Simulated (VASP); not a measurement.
## HfH3Cl: single point with PBE

The system is HfH3Cl.

```
Hf H Cl
1.0
     1.59974    0.92361    7.72712
    -1.59974    0.92361    7.72712
     0.00000   -1.84722    7.72712
Hf H Cl
1 3 1
Direct
  0.42068 0.42068 0.42068
  0.04535 0.04535 0.04535
  0.20971 0.20971 0.20971
  0.78436 0.78436 0.78436
  0.53991 0.53991 0.53991
```

The cell was generated, and may not be a known phase.

| Property | Result |
| --- | --- |
| Program | VASP 6.6.1 |
| Task | single point |
| Functional | PBE |
| Potentials or basis | VASP PAW PBE potentials, release 64 (Hf_pv, H, Cl) |
| Cutoff | 500 eV |
| k mesh | 4 × 4 × 4 |
| Occupations | gaussian, width 0.15 eV |
| Spin | no spin polarisation |
| Dipole correction | no |
| Further INCAR settings | ALGO = Normal; EDIFF = 1e-06; NBANDS = 18 |

```
Pressure               : -0.5 GPa
Largest force          : 0.018 eV/Å
Band gap on the k mesh : 0.76 eV (least direct gap 0.88 eV)
```

Forces on the atoms (eV/Å):
```
Hf   0.000  0.000  0.016
H    0.000  0.000  0.017
H    0.000  0.000 -0.004
H    0.000  0.000 -0.018
Cl   0.000  0.000 -0.011
```

Stress tensor (GPa, compression positive):
```
-0.50  0.00  0.00
 0.00 -0.50  0.00
 0.00  0.00 -0.38
```

Levels at points of the mesh, in eV from the valence-band top:
| k point | band 8 | band 9 | band 10 | band 11 | band 12 | band 13 |
| --- | --- | --- | --- | --- | --- | --- |
| (0.00, 0.00, 0.00) | -3.87 | -3.00 | -0.96 | 0.99 | 1.29 | 1.29 |
| (0.50, 0.00, 0.00) | -4.83 | -3.60 | -1.40 | 0.77 | 2.12 | 2.80 |
| (0.50, 0.50, 0.00) | -4.83 | -3.61 | -1.38 | 0.76 | 2.37 | 2.78 |
| (0.50, 0.50, 0.50) | -3.87 | -3.21 | -0.94 | 1.29 | 1.29 | 1.72 |

Run time: 110 s on 1 thread of Intel Xeon 8481C, with other jobs on the host, peak memory 0.48 GiB.

Caveat: the k points lie up to 0.57 Å⁻¹ apart; semilocal functionals underestimate gaps, and a narrow one can read as zero; spin-orbit coupling is left out, which moves the levels of the heavy elements. A k mesh can miss the band edges.
